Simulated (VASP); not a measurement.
The system is SiS2.

```
Si S
1.0
     0.00000    2.94697    2.94697
     2.94697    0.00000    2.94697
     2.94697    2.94697    0.00000
Si S
1 2
Cartesian
  0.0000 0.0000 0.0000
  1.4735 1.4735 1.4735
  4.4204 4.4204 4.4204
```

Base run:

| Item | Value |
| --- | --- |
| Program | VASP 6.6.1 |
| Functional | LDA |
| Potentials or basis | VASP PAW LDA potentials, release 64 (Si, S) |
| Cutoff | 500 eV |
| k mesh | 8 × 8 × 8 |
| Occupations | fermi-dirac, width 0.02 eV |
| Spin | no spin polarisation |

Its results: band gap on the k mesh zero (band 8 reaches 7.37 eV, above the bottom of band 9 at 4.82 eV); pressure -3.4 GPa.

Question: The run is repeated on the same cell with these changes: k mesh from 8 × 8 × 8 to 4 × 4 × 4. What comes out?

Answer: Band gap on the k mesh zero (band 8 reaches 7.37 eV, above the bottom of band 9 at 4.81 eV); pressure -2.8 GPa.

Caveats: some runs use coarse meshes.

Of two timed runs behind this (LDA single point; inputs of 3 atoms), the shorter took 12 s of wall time and the longer 33 s, on one MPI rank of AMD EPYC 7R13. Launch command: `mpirun -np 1 vasp_std > vasp.out`. The hosts were shared with other jobs.
